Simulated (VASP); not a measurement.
Wanted: the native input for a VASP 6.6.1 run.

```yaml
Task: electric field gradients
Functional: PBE
Potentials_or_basis: VASP PAW PBE potentials, release 64 (Ba_sv, Ti_sv, O_h)
Cutoff: 1000 eV
k_mesh: 7 × 7 × 7
Occupations: fermi-dirac, width 0.08 eV
Spin: no spin polarisation
Dipole_correction: no
Further_INCAR_settings: ALGO = Normal; EDIFF = 1e-08; NBANDS = 28
```

The structure of BaTiO3 lies in POSCAR:

```
BaTiO3
1.0
    3.9729548958      0.0000000000      0.0000000000
    0.0000000000      3.9729548958      0.0000000000
    0.0000000000      0.0000000000      3.9910327445
Ba Ti O
1 1 3
Direct
    0.0000000000      0.0000000000      0.0000000000
    0.5000000000      0.5000000000      0.4820000000
    0.5000000000      0.5000000000      0.0160000000
    0.5000000000      0.0000000000      0.5150000000
    0.0000000000      0.5000000000      0.5150000000
```

The input as run:

INCAR

```
SYSTEM = BaTiO3
PREC = Accurate
ENCUT = 1000
EDIFF = 1E-8
ISMEAR = -1
SIGMA = 0.08
LREAL = .False.
LASPH = .True.
NELM = 120
ALGO = Normal
ISIF = 2
LWAVE = .False.
LCHARG = .False.
GGA = PE
LEFG = .True.
NBANDS = 28
GGA_COMPAT = .False.
```

KPOINTS

```
regular mesh
0
Gamma
  7 7 7
  0 0 0
```

Potentials or basis: VASP PAW PBE potentials, release 64 (Ba_sv, Ti_sv, O_h).

Run with:

```bash
$ cat potpaw_PBE.64/Ba_sv/POTCAR potpaw_PBE.64/Ti_sv/POTCAR potpaw_PBE.64/O_h/POTCAR > POTCAR
$ mpirun -np 1 vasp_std > vasp.out
```

It gave:

* Pressure: 8.3 GPa
* Largest force: 0.176 eV/Å
* Band gap on the k mesh: 1.92 eV (least direct gap 2.14 eV)
* Largest electric field gradient by atom: Ba -4.5; Ti -1.9; O +14.8, +25.8 (each value once) V/Å²

Caveat: the cell stands under pressure; without QUAD_EFG the Cq values of the log hold for a quadrupole moment of 1 mb, not for the nuclei; spin-orbit coupling is left out, which moves the levels of the heavy elements.

Run time: 6.7 min on 1 thread of AMD EPYC 7571 (shared host), peak memory 0.36 GiB.
